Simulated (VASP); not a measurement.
# CdSe (F-43m) in VASP: relaxation of cell and atoms with LDA

Aim: the relaxation of cell and atoms of CdSe with LDA.

Program: VASP 6.6.1. These are calculated values, not measurements. Logs are shortened: lines on timing, memory, paths and dates and some standing lists are left out, and cuts for length are marked.

## Step 1: The cell of the first run

It takes space group F-43m (No. 216, cubic). Conventional cell: a = 6.100 Å, b = 6.100 Å, c = 6.100 Å, α = 90.00°, β = 90.00°, γ = 90.00°. Within 3.5 Å of Cd (site symmetry -43m) lie 4 Se at 2.64 Å. Se (site symmetry -43m) has 4 Cd at 2.64 Å within 3.5 Å.

## Step 2: Relaxation of cell and atoms, LDA

File INCAR:

```
SYSTEM = CdSe
  ALGO = Normal
  EDIFF = 1E-7
  EDIFFG = -0.002
  ENCUT = 500
  GGA = CA
  GGA_COMPAT = .False.
  IBRION = 2
  ISIF = 3
  ISMEAR = 0
  LASPH = .True.
  LCHARG = .False.
  LREAL = .False.
  LWAVE = .False.
  NELM = 120
  NELMIN = 4
  NSW = 100
  PREC = Accurate
  SIGMA = 0.02
```

File KPOINTS:

```
k-points
0
Gamma
  10 10 10
  0 0 0
```

File POSCAR:

```
CdSe
1.0
    0.0000000000      3.0500000000      3.0500000000
    3.0500000000      0.0000000000      3.0500000000
    3.0500000000      3.0500000000      0.0000000000
Cd Se
1 1
Direct
    0.0000000000      0.0000000000      0.0000000000
    0.2500000000      0.2500000000      0.2500000000
```

Potentials or basis: VASP PAW LDA potentials, release 64 (Cd, Se).

Launch:

```sh
> cat potpaw_LDA.64/Cd/POTCAR potpaw_LDA.64/Se/POTCAR > POTCAR
> mpirun -np 1 vasp_std > vasp.out
```

OUTCAR:

```text
SYSTEM = CdSe
   EDIFF = 1E-7
   EDIFFG = -0.002
   ENCUT = 500
   GGA = CA
   IBRION = 2
   ISIF = 3
   ISMEAR = 0
   LASPH = .True.
   LREAL = .False.
   NELM = 120
   NELMIN = 4
   NSW = 100
   PREC = Accurate

 ion  position               nearest neighbor table
   1  0.000  0.000  0.000-   2 2.64   2 2.64   2 2.64   2 2.64
   2  0.250  0.250  0.250-   1 2.64   1 2.64   1 2.64   1 2.64

  LATTYP: Found a face centered cubic cell.
 ALAT       =     6.1000000000

  Lattice vectors:

 A1 = (   0.0000000000,   3.0500000000,   3.0500000000)
 A2 = (   3.0500000000,   0.0000000000,   3.0500000000)
 A3 = (   3.0500000000,   3.0500000000,   0.0000000000)

Analysis of symmetry for initial positions (statically):
=====================================================================
 Subroutine PRICEL returns:
 Original cell was already a primitive cell.

 Routine SETGRP: Setting up the symmetry group for a
 face centered cubic supercell.

 Subroutine GETGRP returns: Found 24 space group operations
 (whereof 24 operations were pure point group operations)
 out of a pool of 48 trial point group operations.

The static configuration has the point symmetry T_d .

Analysis of symmetry for dynamics (positions and initial velocities):
=====================================================================
 Subroutine PRICEL returns:
 Original cell was already a primitive cell.

 Routine SETGRP: Setting up the symmetry group for a
 face centered cubic supercell.

 Subroutine GETGRP returns: Found 24 space group operations
 (whereof 24 operations were pure point group operations)
 out of a pool of 48 trial point group operations.

The dynamic configuration has the point symmetry T_d .

 Subroutine INISYM returns: Found 24 space group operations
 (whereof 24 operations are pure point group operations),
 and found     1 'primitive' translations

----------------------------------------------------------------------------------------

                                     Primitive cell

  volume of cell :      56.7452

  direct lattice vectors                    reciprocal lattice vectors
     0.000000000  3.050000000  3.050000000    -0.163934426  0.163934426  0.163934426
     3.050000000  0.000000000  3.050000000     0.163934426 -0.163934426  0.163934426
     3.050000000  3.050000000  0.000000000     0.163934426  0.163934426 -0.163934426

  length of vectors
     4.313351365  4.313351365  4.313351365     0.283942755  0.283942755  0.283942755

  position of ions in fractional coordinates (direct lattice)
     0.000000000  0.000000000  0.000000000
     0.250000000  0.250000000  0.250000000

  ion indices of the primitive-cell ions
   primitive index   ion index
                 1           1
                 2           2

----------------------------------------------------------------------------------------

 KPOINTS: k-points

Automatic generation of k-mesh.
 Grid dimensions read from file:
 generate k-points for:   10   10   10

 Generating k-lattice:

  Cartesian coordinates                     Fractional coordinates (reciprocal lattice)
    -0.016393443  0.016393443  0.016393443     0.100000000  0.000000000  0.000000000
     0.016393443 -0.016393443  0.016393443     0.000000000  0.100000000  0.000000000
     0.016393443  0.016393443 -0.016393443     0.000000000  0.000000000  0.100000000

  Length of vectors
     0.028394276  0.028394276  0.028394276

  Shift w.r.t. Gamma in fractional coordinates (k-lattice)
     0.000000000  0.000000000  0.000000000

 Subroutine IBZKPT returns following result:
 ===========================================

 Found     47 irreducible k-points:

 Following reciprocal coordinates:
            Coordinates               Weight
  0.000000  0.000000  0.000000      1.000000
  0.100000  0.000000  0.000000      8.000000
  0.200000  0.000000  0.000000      8.000000
  0.300000  0.000000  0.000000      8.000000
  0.400000  0.000000  0.000000      8.000000
  0.500000  0.000000  0.000000      4.000000
[... 16 lines left out ...]
  0.300000  0.300000  0.000000      6.000000
  0.400000  0.300000  0.000000     24.000000
 [... further k-points ...]
   k-points           NKPTS =     47   k-points in BZ     NKDIM =     47   number of bands    NBANDS=     13
   number of dos      NEDOS =    301   number of ions     NIONS =      2
   total plane-waves  NPLWV =  32768
   dimension x,y,z NGX =    32 NGY =   32 NGZ =   32
   dimension x,y,z NGXF=    64 NGYF=   64 NGZF=   64
   ions per type =               1   1
   NGX,Y,Z   is equivalent  to a cutoff of  12.33, 12.33, 12.33 a.u.
   NGXF,Y,Z  is equivalent  to a cutoff of  24.67, 24.67, 24.67 a.u.
 SYSTEM =  CdSe
   PREC   = accura    normal or accurate (medium, high low for compatibility)
   ISTART =      0    job   : 0-new  1-cont  2-samecut
   ICHARG =      2    charge: 1-file 2-atom 10-const
   ISPIN  =      1    spin polarized calculation?
   LNONCOLLINEAR =      F non collinear calculations
   LSORBIT =      F    spin-orbit coupling
   LASPH  =      T    aspherical Exc in radial PAW
   ENCUT  =  500.0 eV  36.75 Ry    6.06 a.u.   7.86  7.86  7.86*2*pi/ulx,y,z
   NELM   =    120;   NELMIN=  4; NELMDL= -5     # of ELM steps
   EDIFF  = 0.1E-06   stopping-criterion for ELM
   LREAL  =      F    real-space projection
   EDIFFG = -.2E-02   stopping-criterion for IOM
   NSW    =    100    number of steps for IOM
   IBRION =      2    ionic relax: 0-MD 1-quasi-New 2-CG
   NFREE  =      1    steps in history (QN), initial steepest desc. (CG)
   ISIF   =      3    stress and relaxation
   ISYM   =      2    0-nonsym 1-usesym 2-fastsym
   POTIM  = 0.5000    time-step for ionic-motion
   TEBEG  =    0.0;   TEEND  =   0.0 temperature during run
   PSTRESS=    0.0 pullay stress
   NELECT =      18.0000    total number of electrons
   NUPDOWN=      -1.0000    fix difference up-down
   EMIN   =  10.00;   EMAX   =-10.00  energy-range for DOS
   EFERMI =   0.00;   METHOD = LEGACY
   ISMEAR =     0;   SIGMA  =   0.02  broadening in eV -4-tet -1-fermi 0-gaus
   EFERMI_NEDOS =   21; number of points for ismear=-14 and -15
   IALGO  =     38    algorithm
   IMIX   =      4    mixing-type and parameters
     AMIX     =   0.40;   BMIX     =  1.00
     AMIX_MAG =   1.60;   BMIX_MAG =  1.00
  volume/ion in A,a.u.               =      28.37       191.47
  Fermi-wavevector in a.u.,A,eV,Ry     =   1.116493  2.109865 16.960419  1.246556
  Thomas-Fermi vector in A             =   2.253107
   LORBIT       =      0    0 simple, 1 ext, 2 COOP (PROOUT), +10 PAW based schemes
   GGA     = CA    functional components
   LHFCALC =     F    Hartree Fock is set to
   AEXX    =    0.0000 exact exchange contribution
   IVDW    =     0    specifies the selected vdW correction
   LEPSILON=     F    determine dielectric tensor
   LRPA    =     F    only Hartree local field effects (RPA)
 conjugate gradient relaxation of ions
 non-spin polarized calculation
 Gauss-broadening in eV      SIGMA  =   0.02
  energy-cutoff  :      500.00
  volume of cell :       56.75
 maximum number of plane-waves:      1459
   NGX = 15   NGY = 15   NGZ = 15

--------------------------------------- Ionic step        1  -------------------------------------------

 number of electron      18.0000002 magnetization

 Free energy of the ion-electron system (eV)
  ---------------------------------------------------
  ext. energy  EPLUGINS =         0.00000000
  ---------------------------------------------------
  free energy    TOTEN  =        -6.74971240 eV

  energy without entropy =       -6.74971240  energy(sigma->0) =       -6.74971240

------------------------ aborting loop because EDIFF is reached ----------------------------------------

  FORCE on cell =-STRESS in cart. coord.  units (eV):
  Direction    XX          YY          ZZ          XY          YZ          ZX
  --------------------------------------------------------------------------------------
  -------------------------------------------------------------------------------------
  Total       -0.7021031     -0.7021031     -0.7021031      0.0000000     -0.0000000      0.0000000
  in kB      -19.8235739    -19.8235739    -19.8235739      0.0000000     -0.0000000      0.0000000
  external PRESSURE =     -19.8235739 kB  Pullay stress =       0.0000000 kB
[... 57 lines left out ...]
  energy  without entropy=       -6.7611242943  energy(sigma->0) =       -6.76112429

--------------------------------------- Ionic step        3  -------------------------------------------

 number of electron      17.9999994 magnetization

 Free energy of the ion-electron system (eV)
  ---------------------------------------------------
  ext. energy  EPLUGINS =         0.00000000
  ---------------------------------------------------
  free energy    TOTEN  =        -6.76303978 eV

  energy without entropy =       -6.76303978  energy(sigma->0) =       -6.76303978

 E-fermi :   1.1810     XC(G=0):  -9.4179

 val. band max:        1.0503554465   @ k =   0.0000   0.0000   0.0000
 cond. band min:       1.4722601112   @ k =   0.0000   0.0000   0.0000
 fundamental gap:      0.4219046646
 Fermi energy:         1.1810447063

 k-point     1 :       0.0000    0.0000    0.0000
  band No.  band energies     occupation
      1     -11.7626      2.00000
      2      -7.0055      2.00000
      3      -7.0055      2.00000
      4      -7.0055      2.00000
      5      -6.5940      2.00000
      6      -6.5940      2.00000
      7       1.0504      2.00000
      8       1.0504      2.00000
      9       1.0504      2.00000
     10       1.4723      0.00000
     11       6.8463      0.00000
     12       6.8463      0.00000
     13       6.8463      0.00000
[... 353 lines left out ...]
 k-point    24 :       0.4000    0.3000    0.0000
  band No.  band energies     occupation
      1     -11.3329      2.00000
      2      -6.8274      2.00000
      3      -6.7918      2.00000
      4      -6.7482      2.00000
      5      -6.5450      2.00000
      6      -6.4290      2.00000
      7      -2.6371      2.00000
      8      -0.7242      2.00000
      9      -0.5463      2.00000
     10       4.4367      0.00000
     11       5.0277      0.00000
     12       8.4992      0.00000
     13       9.6096      0.00000

 [... further k-points ...]
[... 5 lines left out ...]
  --------------------------------------------------------------------------------------
  -------------------------------------------------------------------------------------
  Total       -0.0003541     -0.0003541     -0.0003541      0.0000000      0.0000000      0.0000000
  in kB       -0.0103783     -0.0103783     -0.0103783      0.0000000      0.0000000      0.0000000
  external PRESSURE =      -0.0103783 kB  Pullay stress =       0.0000000 kB
[... 17 lines left out ...]
  FREE ENERGIE OF THE ION-ELECTRON SYSTEM (eV)
  ---------------------------------------------------
  free  energy   TOTEN  =        -6.7630397797 eV

  energy  without entropy=       -6.7630397797  energy(sigma->0) =       -6.76303978

 reached required accuracy - stopping structural energy minimisation
```

It took 79 s on 1 thread of Intel Xeon 8481C, shared host; peak memory 0.18 GiB.

Results:

```
Free energy                           : -6.7630 eV
Relaxed volume                        : 27.33 Å³/atom
Relaxed cell                          : a = 4.260 Å, b = 4.260 Å, c = 4.260 Å, α = 60.00°, β = 60.00°, γ = 60.00°
Space group after relaxing (to 0.1 Å) : F-43m (No. 216)
Energy gained by relaxing             : 6.7 meV/atom
Ionic steps                           : 3
Pressure after relaxing               : 0.0 GPa
Band gap on the k mesh                : 0.42 eV
```

The path:
```
step  energy change (eV)  largest force (eV/Å)  pressure (GPa)  volume (Å³)
   1              0.0000                0.0000           -1.98        56.75
   2             -0.0114                0.0000            0.83        53.91
   3             -0.0133                0.0000            0.00        54.66
```

Final structure:
```yaml
crystal:
  lattice:
    - [0.00000, 3.01222, 3.01222]
    - [3.01222, 0.00000, 3.01222]
    - [3.01222, 3.01222, 0.00000]
  atoms:
    - { symbol: Cd, position: [0.00000, 0.00000, 0.00000] }
    - { symbol: Se, position: [0.25000, 0.25000, 0.25000] }
```

Levels at points of the mesh, in eV from the valence-band top:
```tsv
k point	band 5	band 6	band 7	band 8	band 9	band 10	band 11	band 12	band 13
(0.00, 0.00, 0.00)	-7.64	-7.64	0.00	0.00	0.00	0.42	5.80	5.80	5.80
(0.50, 0.00, 0.00)	-7.62	-7.33	-4.65	-0.81	-0.81	2.23	6.32	6.32	7.27
(0.50, 0.50, 0.00)	-7.58	-7.26	-4.30	-1.99	-1.99	2.88	3.64	9.02	10.20
```

Caveat: semilocal functionals underestimate gaps, and a narrow one can read as zero.
